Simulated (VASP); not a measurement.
# Li3Nb2O6 in VASP: further runs

Runs on Li3Nb2O6. Level: PBEsol. Tasks: single point.

Everything below comes from runs of VASP 6.6.1. Logs are shortened: lines on timing, memory, paths and dates and some standing lists are left out, and cuts for length are marked.

## Step 1: The cell of the first run

The cell holds a slab with vacuum, 22 atoms: a = 5.195 Å, b = 5.195 Å, c = 25.119 Å, α = 90.00°, β = 90.00°, γ = 120.00°.

## Step 2: Single point, PBEsol

INCAR reads:

```
PREC = Accurate
ENCUT = 520
EDIFF = 1E-6
ISMEAR = 0
SIGMA = 1.5
LREAL = Auto
LASPH = T
NELM = 80
ALGO = Normal
ISIF = 2
LWAVE = F
LCHARG = T
LDIPOL = T
IDIPOL = 3
DIPOL = 0.5 0.5 0.500
GGA = PS
LELF = T
LVHAR = T
LVACPOTAV = T
NBANDS = 88
```

KPOINTS reads:

```
regular mesh
0
Gamma
  6 6 1
```

POSCAR reads:

```
Li3Nb2O6
1.0
    5.1951977330      0.0000000000      0.0000000000
   -2.5975988665      4.4991732145      0.0000000000
    0.0000000000      0.0000000000     25.1187403668
Li O Nb
6 12 4
Direct
    0.3333333333      0.6666666667      0.2985818513
    0.0000000000      0.0000000000      0.3250081364
    0.0000000000      0.0000000000      0.4867868574
    0.6666666667      0.3333333333      0.5132131426
    0.6666666667      0.3333333333      0.6749918636
    0.3333333333      0.6666666667      0.7014181487
    0.3621923835      0.3790052278      0.3619274348
    0.6209947722      0.9831871558      0.3619274348
    0.0168128442      0.6378076165      0.3619274348
    0.6378076165      0.6209947722      0.4498675591
    0.3790052278      0.0168128442      0.4498675591
    0.9831871558      0.3621923835      0.4498675591
    0.0288590502      0.7123385611      0.5501324409
    0.2876614389      0.3165204891      0.5501324409
    0.6834795109      0.9711409498      0.5501324409
    0.3044742831      0.9543281056      0.6380725652
    0.0456718944      0.3501461776      0.6380725652
    0.6498538224      0.6955257169      0.6380725652
    0.6666666667      0.3333333333      0.3933683848
    0.3333333333      0.6666666667      0.4184266090
    0.3333333333      0.6666666667      0.5815733910
    0.0000000000      0.0000000000      0.6066316152
```

Potentials or basis: VASP PAW PBE potentials, release 64 (Li_sv, O, Nb_sv).

Launch:

```bash
> cat potpaw_PBE.64/Li_sv/POTCAR potpaw_PBE.64/O/POTCAR potpaw_PBE.64/Nb_sv/POTCAR > POTCAR
> mpirun -np 1 vasp_std > vasp.out
```

OUTCAR:

```text
PREC = Accurate
   ENCUT = 520
   EDIFF = 1E-6
   ISMEAR = 0
   LREAL = Auto
   LASPH = T
   NELM = 80
   ISIF = 2
   GGA = PS

 ion  position               nearest neighbor table
   1  0.333  0.667  0.299-   9 2.24   7 2.24   8 2.24
   2  0.000  0.000  0.325-   9 2.14   7 2.14   8 2.14
   3  0.000  0.000  0.487-  12 2.14  10 2.14  11 2.14  15 2.24  13 2.24  14 2.24
   4  0.667  0.333  0.513-  15 2.14  13 2.14  14 2.14  12 2.24  10 2.24  11 2.24
   5  0.667  0.333  0.675-  17 2.14  16 2.14  18 2.14
   6  0.333  0.667  0.701-  18 2.24  16 2.24  17 2.24
   7  0.362  0.379  0.362-  19 1.89  20 2.12   2 2.14   1 2.24
   8  0.621  0.983  0.362-  19 1.89  20 2.12   2 2.14   1 2.24
   9  0.017  0.638  0.362-  19 1.89  20 2.12   2 2.14   1 2.24
  10  0.638  0.621  0.450-  20 1.89  19 2.12   3 2.14   4 2.24
  11  0.379  0.017  0.450-  20 1.89  19 2.12   3 2.14   4 2.24
  12  0.983  0.362  0.450-  20 1.89  19 2.12   3 2.14   4 2.24
  13  0.029  0.712  0.550-  21 1.89  22 2.12   4 2.14   3 2.24
  14  0.288  0.317  0.550-  21 1.89  22 2.12   4 2.14   3 2.24
  15  0.683  0.971  0.550-  21 1.89  22 2.12   4 2.14   3 2.24
  16  0.304  0.954  0.638-  22 1.89  21 2.12   5 2.14   6 2.24
  17  0.046  0.350  0.638-  22 1.89  21 2.12   5 2.14   6 2.24
  18  0.650  0.696  0.638-  22 1.89  21 2.12   5 2.14   6 2.24
  19  0.667  0.333  0.393-   8 1.89   9 1.89   7 1.89  12 2.12  10 2.12  11 2.12
  20  0.333  0.667  0.418-  11 1.89  12 1.89  10 1.89   9 2.12   7 2.12   8 2.12
  21  0.333  0.667  0.582-  13 1.89  15 1.89  14 1.89  18 2.12  16 2.12  17 2.12
  22  0.000  0.000  0.607-  16 1.89  18 1.89  17 1.89  15 2.12  13 2.12  14 2.12

  LATTYP: Found a hexagonal cell.
 ALAT       =     5.1951977330
 C/A-ratio  =     4.8349921712

  Lattice vectors:

 A1 = (   5.1951977330,   0.0000000000,   0.0000000000)
 A2 = (  -2.5975988665,   4.4991732145,   0.0000000000)
 A3 = (   0.0000000000,   0.0000000000,  25.1187403668)

Analysis of symmetry for initial positions (statically):
=====================================================================
 Subroutine PRICEL returns:
 Original cell was already a primitive cell.

 Routine SETGRP: Setting up the symmetry group for a
 hexagonal supercell.

 Subroutine GETGRP returns: Found  6 space group operations
 (whereof  3 operations were pure point group operations)
 out of a pool of 24 trial point group operations.

The static configuration has the point symmetry C_3 .
 The point group associated with its full space group is S_6 .

Analysis of symmetry for dynamics (positions and initial velocities):
=====================================================================
 Subroutine PRICEL returns:
 Original cell was already a primitive cell.

 Routine SETGRP: Setting up the symmetry group for a
 hexagonal supercell.

 Subroutine GETGRP returns: Found  6 space group operations
 (whereof  3 operations were pure point group operations)
 out of a pool of 24 trial point group operations.

The dynamic configuration has the point symmetry C_3 .
 The point group associated with its full space group is S_6 .

 Subroutine INISYM returns: Found  6 space group operations
 (whereof  3 operations are pure point group operations),
 and found     1 'primitive' translations

----------------------------------------------------------------------------------------

                                     Primitive cell

  volume of cell :     587.1278

  direct lattice vectors                    reciprocal lattice vectors
     5.195197733  0.000000000  0.000000000     0.192485455  0.111131529  0.000000000
    -2.597598866  4.499173214  0.000000000     0.000000000  0.222263059  0.000000000
     0.000000000  0.000000000 25.118740367     0.000000000  0.000000000  0.039810914

  length of vectors
     5.195197733  5.195197733 25.118740367     0.222263059  0.222263059  0.039810914

  position of ions in fractional coordinates (direct lattice)
     0.333333333  0.666666667  0.298581851
     0.000000000  0.000000000  0.325008136
     0.000000000  0.000000000  0.486786857
     0.666666667  0.333333333  0.513213143
     0.666666667  0.333333333  0.674991864
     0.333333333  0.666666667  0.701418149
[... 14 lines left out ...]
     0.333333333  0.666666667  0.581573391
     0.000000000  0.000000000  0.606631615

  ion indices of the primitive-cell ions
   primitive index   ion index
                 1           1
                 2           2
                 3           3
                 4           4
                 5           5
                 6           6
[... 14 lines left out ...]
                21          21
                22          22

----------------------------------------------------------------------------------------

 KPOINTS: regular mesh

Automatic generation of k-mesh.
 Grid dimensions read from file:
 generate k-points for:    6    6    1

 Generating k-lattice:

  Cartesian coordinates                     Fractional coordinates (reciprocal lattice)
     0.032080909  0.018521922  0.000000000     0.166666667  0.000000000  0.000000000
     0.000000000  0.037043843  0.000000000     0.000000000  0.166666667  0.000000000
     0.000000000  0.000000000  0.039810914     0.000000000  0.000000000  1.000000000

  Length of vectors
     0.037043843  0.037043843  0.039810914

  Shift w.r.t. Gamma in fractional coordinates (k-lattice)
     0.000000000  0.000000000  0.000000000

 Subroutine IBZKPT returns following result:
 ===========================================

 Found      8 irreducible k-points:

 Following reciprocal coordinates:
            Coordinates               Weight
  0.000000  0.000000  0.000000      1.000000
  0.166667 -0.000000  0.000000      6.000000
  0.333333 -0.000000  0.000000      6.000000
  0.500000  0.000000  0.000000      3.000000
  0.166667  0.166667  0.000000      6.000000
  0.333333  0.166667  0.000000      6.000000
 -0.333333  0.500000  0.000000      6.000000
  0.333333  0.333333  0.000000      2.000000
   k-points           NKPTS =      8   k-points in BZ     NKDIM =      8   number of bands    NBANDS=     88
   number of dos      NEDOS =    301   number of ions     NIONS =     22
   total plane-waves  NPLWV = 307200
   dimension x,y,z NGX =    40 NGY =   40 NGZ =  192
   dimension x,y,z NGXF=    80 NGYF=   80 NGZF=  384
   ions per type =               6  12   4
   NGX,Y,Z   is equivalent  to a cutoff of  12.80, 12.80, 12.71 a.u.
   NGXF,Y,Z  is equivalent  to a cutoff of  25.60, 25.60, 25.41 a.u.
 SYSTEM =  unknown system
   PREC   = accura    normal or accurate (medium, high low for compatibility)
   ISTART =      0    job   : 0-new  1-cont  2-samecut
   ICHARG =      2    charge: 1-file 2-atom 10-const
   ISPIN  =      1    spin polarized calculation?
   LNONCOLLINEAR =      F non collinear calculations
   LSORBIT =      F    spin-orbit coupling
   LASPH  =      T    aspherical Exc in radial PAW
   ENCUT  =  520.0 eV  38.22 Ry    6.18 a.u.   9.66  9.66 46.70*2*pi/ulx,y,z
   NELM   =     80;   NELMIN=  2; NELMDL= -5     # of ELM steps
   EDIFF  = 0.1E-05   stopping-criterion for ELM
   LREAL  =      T    real-space projection
   EDIFFG = 0.1E-04   stopping-criterion for IOM
   NSW    =      0    number of steps for IOM
   IBRION =     -1    ionic relax: 0-MD 1-quasi-New 2-CG
   NFREE  =      0    steps in history (QN), initial steepest desc. (CG)
   ISIF   =      2    stress and relaxation
   ISYM   =      2    0-nonsym 1-usesym 2-fastsym
   POTIM  = 0.5000    time-step for ionic-motion
   TEBEG  =    0.0;   TEEND  =   0.0 temperature during run
   PSTRESS=    0.0 pullay stress
   NELECT =     142.0000    total number of electrons
   NUPDOWN=      -1.0000    fix difference up-down
   EMIN   =  10.00;   EMAX   =-10.00  energy-range for DOS
   EFERMI =   0.00;   METHOD = LEGACY
   ISMEAR =     0;   SIGMA  =   1.50  broadening in eV -4-tet -1-fermi 0-gaus
   EFERMI_NEDOS =   21; number of points for ismear=-14 and -15
   IALGO  =     38    algorithm
   IMIX   =      4    mixing-type and parameters
     AMIX     =   0.40;   BMIX     =  1.00
     AMIX_MAG =   1.60;   BMIX_MAG =  1.00
  volume/ion in A,a.u.               =      26.69       180.10
  Fermi-wavevector in a.u.,A,eV,Ry     =   1.019984  1.927490 14.155060  1.040368
  Thomas-Fermi vector in A             =   2.153528
   LORBIT       =      0    0 simple, 1 ext, 2 COOP (PROOUT), +10 PAW based schemes
   GGA     = PS    functional components
   LHFCALC =     F    Hartree Fock is set to
   AEXX    =    0.0000 exact exchange contribution
   IVDW    =     0    specifies the selected vdW correction
   LEPSILON=     F    determine dielectric tensor
   LRPA    =     F    only Hartree local field effects (RPA)
 non-spin polarized calculation
 Gauss-broadening in eV      SIGMA  =   1.50
  energy-cutoff  :      520.00
  volume of cell :      587.13
 maximum number of plane-waves:     15885
 NGX is ok and might be reduce to    40

 dipolmoment           0.000000      0.000000     -0.000000 electrons x Angstroem

 number of electron     141.9999993 magnetization

 dipolmoment           0.000000      0.000000      0.000004 electrons x Angstroem

 Free energy of the ion-electron system (eV)
  ---------------------------------------------------
  ext. energy  EPLUGINS =         0.00000000
  ---------------------------------------------------
  free energy    TOTEN  =      -170.64802235 eV

  energy without entropy =     -167.25907562  energy(sigma->0) =     -168.95354898

 E-fermi :   0.5195     XC(G=0):  -5.3799

 val. band max:        0.4247749016   @ k =   0.0000   0.0000   0.0000
 cond. band min:       0.5797405812   @ k =   0.1667  -0.0000   0.0000
 fundamental gap:      0.1549656796
 Fermi energy:         0.5194915554

 k-point     1 :       0.0000    0.0000    0.0000
  band No.  band energies     occupation
      1     -55.9021      2.00000
      2     -55.9020      2.00000
      3     -55.7448      2.00000
      4     -55.7444      2.00000
      5     -46.5016      2.00000
      6     -46.5016      2.00000
[... 677 lines left out ...]
     82       2.8464      0.02825
     83       2.9773      0.02049
 [bands above 83 left out]

------------------------ aborting loop because EDIFF is reached ----------------------------------------

  FORCE on cell =-STRESS in cart. coord.  units (eV):
  Direction    XX          YY          ZZ          XY          YZ          ZX
  --------------------------------------------------------------------------------------
  -------------------------------------------------------------------------------------
  Total        4.7113839      4.7113839     -2.9998163      0.0000003     -0.0000000      0.0000000
  in kB       12.8566087     12.8566087     -8.1860161      0.0000009     -0.0000000      0.0000000
  external PRESSURE =       5.8424004 kB  Pullay stress =       0.0000000 kB

 VOLUME and BASIS-vectors are now :
 -----------------------------------------------------------------------------
  energy-cutoff  :      520.00
  volume of cell :      587.13
      direct lattice vectors                 reciprocal lattice vectors
     5.195197733  0.000000000  0.000000000     0.192485455  0.111131529  0.000000000
    -2.597598866  4.499173214  0.000000000     0.000000000  0.222263059  0.000000000
     0.000000000  0.000000000 25.118740367     0.000000000  0.000000000  0.039810914

 POSITION                                       TOTAL-FORCE (eV/Angst)
 -----------------------------------------------------------------------------------
     -0.00000      2.99945      7.50000         0.000000     -0.000000      1.194125
      0.00000      0.00000      8.16379         0.000000     -0.000000      1.226801
      0.00000      0.00000     12.22747         0.000000     -0.000000      0.037608
      2.59760      1.49972     12.89127         0.000000     -0.000000     -0.037608
      2.59760      1.49972     16.95495         0.000000     -0.000000     -1.226801
     -0.00000      2.99945     17.61874         0.000000     -0.000000     -1.194125
[... 14 lines left out ...]
     -0.00000      2.99945     14.60839         0.000000     -0.000000     -0.677944
      0.00000      0.00000     15.23782         0.000000     -0.000000     -1.780282
 -----------------------------------------------------------------------------------
    total drift:                                0.000002     -0.000001      0.000362

  FREE ENERGIE OF THE ION-ELECTRON SYSTEM (eV)
  ---------------------------------------------------
  free  energy   TOTEN  =      -170.6480223461 eV

  energy  without entropy=     -167.2590756234  energy(sigma->0) =     -168.95354898

 vacuum level on the upper side and lower side of the slab         3.969         3.969
```

Wall time 8.9 min (1 thread of AMD EPYC 9R45 (Zen 5), shared host); peak memory 0.74 GiB.

Results:

```yaml
Free_energy: -170.6480 eV
Largest_force: 1.780 eV/Å
Band_gap_on_the_k_mesh: zero (bands 71 and 72 overlap by 1.34 eV)
```

Forces in eV/Å, atoms in the order of the input:
```
Li   0.000  0.000  1.194
Li   0.000  0.000  1.227
Li   0.000  0.000  0.038
Li   0.000  0.000 -0.038
Li   0.000  0.000 -1.227
Li   0.000  0.000 -1.194
O   -0.790 -0.232 -1.536
O    0.596 -0.569 -1.536
O    0.195  0.800 -1.536
O    0.213  0.025 -0.083
O   -0.128  0.172 -0.083
O   -0.085 -0.197 -0.083
O   -0.213 -0.025  0.083
O    0.128 -0.172  0.083
O    0.085  0.197  0.083
O    0.790  0.232  1.536
O   -0.596  0.569  1.536
O   -0.195 -0.800  1.536
Nb   0.000  0.000  1.780
Nb   0.000  0.000  0.678
Nb   0.000  0.000 -0.678
Nb   0.000  0.000 -1.780
```

Levels at points of the mesh, in eV from the Fermi level:
```tsv
k point	band 66	band 67	band 68	band 69	band 70	band 71	band 72	band 73	band 74	band 75
(0.00, 0.00, 0.00)	-3.17	-3.17	-3.16	-3.00	-3.00	-0.11	-0.09	1.76	1.81	1.87
(0.50, 0.00, 0.00)	-3.12	-3.07	-3.05	-2.95	-2.86	1.07	1.09	1.33	1.36	1.39
```

Caveat: the cutoff is under 1.25 times the usual one of these potentials, so pressure, stress and relaxed cells hold a basis-set (Pulay) error; so wide a smearing shifts energies and pressures; the PAW data sets were made with another functional, which shifts forces and pressure a little.

## Step 3: Single point, PBEsol

INCAR reads:

```
SYSTEM = Li3Nb2O6
PREC     = Accurate       ! precision mode
ENCUT    = 520            ! plane-wave cutoff, eV
EDIFF    = 1E-7           ! SCF threshold, eV
ISMEAR   = -1             ! smearing method
SIGMA    = 0.3            ! smearing width, eV
LREAL    = Auto         
LASPH    = .True.         ! aspherical terms in the spheres
NELM     = 60             ! most SCF steps
ALGO     = Normal         ! electronic algorithm
ISIF     = 2              ! what is computed and relaxed
LWAVE    = .False.        ! write WAVECAR
LCHARG   = .False.        ! write CHGCAR
LDIPOL   = .True.       
IDIPOL   = 3            
DIPOL    = 0.5 0.5 0.500
GGA      = PS             ! functional
NBANDS   = 88             ! bands
```

KPOINTS reads:

```
regular mesh
0
Gamma
  6 6 1
  0 0 0
```

POSCAR is that of step 2.

Potentials or basis: VASP PAW PBE potentials, release 64 (Li_sv, O, Nb_sv).

Launch:

```bash
> cat potpaw_PBE.64/Li_sv/POTCAR potpaw_PBE.64/O/POTCAR potpaw_PBE.64/Nb_sv/POTCAR > POTCAR
> mpirun -np 1 vasp_std > vasp.out
```

Wall time 9 min (1 thread of AMD EPYC 9R45 (Zen 5), shared host); peak memory 0.73 GiB.

Results (log left out):

| Item | Value |
| --- | --- |
| Free energy | -169.2425 eV |
| Largest force | 1.581 eV/Å |
| Band gap on the k mesh | zero (bands 71 and 72 overlap by 0.99 eV) |

Forces in eV/Å, atoms in the order of the input:
```
Li   0.000  0.000  1.039
Li   0.000  0.000  1.081
Li   0.000  0.000  0.037
Li   0.000  0.000 -0.037
Li   0.000  0.000 -1.081
Li   0.000  0.000 -1.039
O   -0.657 -0.207 -1.360
O    0.508 -0.465 -1.360
O    0.149  0.672 -1.360
O    0.167  0.021 -0.079
O   -0.101  0.134 -0.079
O   -0.066 -0.155 -0.079
O   -0.167 -0.021  0.079
O    0.101 -0.134  0.079
O    0.066  0.155  0.079
O    0.657  0.207  1.360
O   -0.508  0.465  1.360
O   -0.149 -0.672  1.360
Nb   0.000  0.000  1.581
Nb   0.000  0.000  0.639
Nb   0.000  0.000 -0.639
Nb   0.000  0.000 -1.581
```

Levels at points of the mesh, in eV from the Fermi level:
```
           k point  band 66  band 67  band 68  band 69  band 70  band 71  band 72  band 73  band 74  band 75
(0.00, 0.00, 0.00)    -3.88    -3.88    -3.88    -3.71    -3.71    -0.46    -0.44     1.01     1.10     1.16
(0.50, 0.00, 0.00)    -3.83    -3.79    -3.76    -3.66    -3.58     0.46     0.48     0.68     0.82     0.83
```

Caveat: the cutoff is under 1.25 times the usual one of these potentials, so pressure, stress and relaxed cells hold a basis-set (Pulay) error; so wide a smearing shifts energies and pressures; the PAW data sets were made with another functional, which shifts forces and pressure a little.

The gap in the log of VASP goes by the Fermi energy; the results here count the filled bands.